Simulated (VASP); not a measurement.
Wanted: the native input for a VASP 6.6.1 run.

```yaml
Task: single point
Functional: PBEsol
Potentials_or_basis: VASP PAW PBE potentials, release 64 (Li_sv, Fe, Nb_sv, O)
Cutoff: 520 eV
k_mesh: 2 × 4 × 4
Occupations: gaussian, width 0.05 eV
Spin: collinear spin, ferromagnetic start
Starting_moments: "[0.0, 0.0, 0.0, 0.0, 3.0, 0.0, 0.0, 0.0, 0.0, 0.0, 0.0, 0.0, 0.0, 0.0, 0.0, 0.0, 0.0, 0.0, 0.0, 0.0] μB"
Hubbard_terms: Fe d U = 4.0 eV
Dipole_correction: no
Further_INCAR_settings: LREAL = Auto; ALGO = Normal; EDIFF = 1e-06; NBANDS = 86
```

The structure of Li4Nb3FeO12 lies in POSCAR:

```
Li4Nb3FeO12
1.0
    5.1516015000      2.9742785000      9.2460000000
   -2.5758008000      1.4871393000      4.6230000000
    0.0000000000     -2.9742785000      4.6230000000
Li Fe Nb O
4 1 3 12
Direct
    0.1345288461      0.2887421678      0.2946669758
    0.6526673053      0.2697027240      0.2753589414
    0.3854382909      0.7856548798      0.7816133924
    0.8929599017      0.7781423793      0.7810967820
    0.9972103303      0.9976926322      0.9961939019
    0.5008326418      0.9958190093      0.9986100141
    0.2425697887      0.5037020758      0.5061052518
    0.7567926026      0.4954244722      0.4931481108
    0.0539745833      0.3362289600      0.7358956739
    0.5644080411      0.3471632838      0.7155994850
    0.3587598099      0.1235174796      0.3487372769
    0.8688964847      0.1140260608      0.3329832896
    0.1628957520      0.7375226160      0.1221508599
    0.6790272395      0.7197976437      0.1135374178
    0.1071754069      0.8541460929      0.6342251239
    0.6126590053      0.8503347816      0.6127839093
    0.4224607075      0.6190124443      0.2193534704
    0.9282267635      0.6308070978      0.2205128294
    0.3059205144      0.2252757534      0.8536038340
    0.8162359845      0.2145674459      0.8511034596
```

The input as run:

INCAR

```
SYSTEM = Li4Nb3FeO12
  ALGO = Normal
  EDIFF = 1E-6
  ENCUT = 520
  GGA = PS
  ISIF = 2
  ISMEAR = 0
  ISPIN = 2
  KPAR = 4
  LASPH = .True.
  LCHARG = .False.
  LDAU = .True.
  LDAUJ = 0 0 0 0
  LDAUL = -1 2 -1 -1
  LDAUPRINT = 1
  LDAUTYPE = 2
  LDAUU = 0 4 0 0
  LMAXMIX = 4
  LORBIT = 11
  LREAL = Auto
  LWAVE = .False.
  MAGMOM = 0 0 0 0 3 0 0 0 0 0 0 0 0 0 0 0 0 0 0 0
  NBANDS = 86
  NELM = 150
  PREC = Accurate
  SIGMA = 0.05
```

KPOINTS

```
k-points
0
Gamma
  2 4 4
  0 0 0
```

Potentials or basis: VASP PAW PBE potentials, release 64 (Li_sv, Fe, Nb_sv, O).

Launch:

```sh
$ cat potpaw_PBE.64/Li_sv/POTCAR potpaw_PBE.64/Fe/POTCAR potpaw_PBE.64/Nb_sv/POTCAR potpaw_PBE.64/O/POTCAR > POTCAR
$ mpirun -np 4 vasp_std > vasp.out
```

Results of the run:

```json
{
  "Largest force": "0.054 eV/Å",
  "Band gap on the k mesh": "0.87 eV (least direct gap 0.92 eV)",
  "Net moment": "3.00 μB per cell",
  "Site moments": "Li +0.00; Fe +2.89; Nb +0.00, +0.01 (each value once); O +0.04, -0.01, +0.03, +0.01, +0.00, -0.02 (each value once) μB",
  "Valence electrons inside the program's atomic spheres": "Li 2.06, 2.05 (each value once); Fe 7.23; Nb 10.46, 10.47 (each value once); O 4.96, 5.04, 5.05, 5.01 (each value once)"
}
```

Caveat: the PAW data sets were made with another functional, which shifts forces and pressure a little; a cell with one magnetic atom can't hold antiferromagnetic order, which such compounds often take.

It took 19 min on 4 MPI ranks on Oxide Virtual Turin-like Processor, on a shared host, peak memory 0.81 GiB a rank.
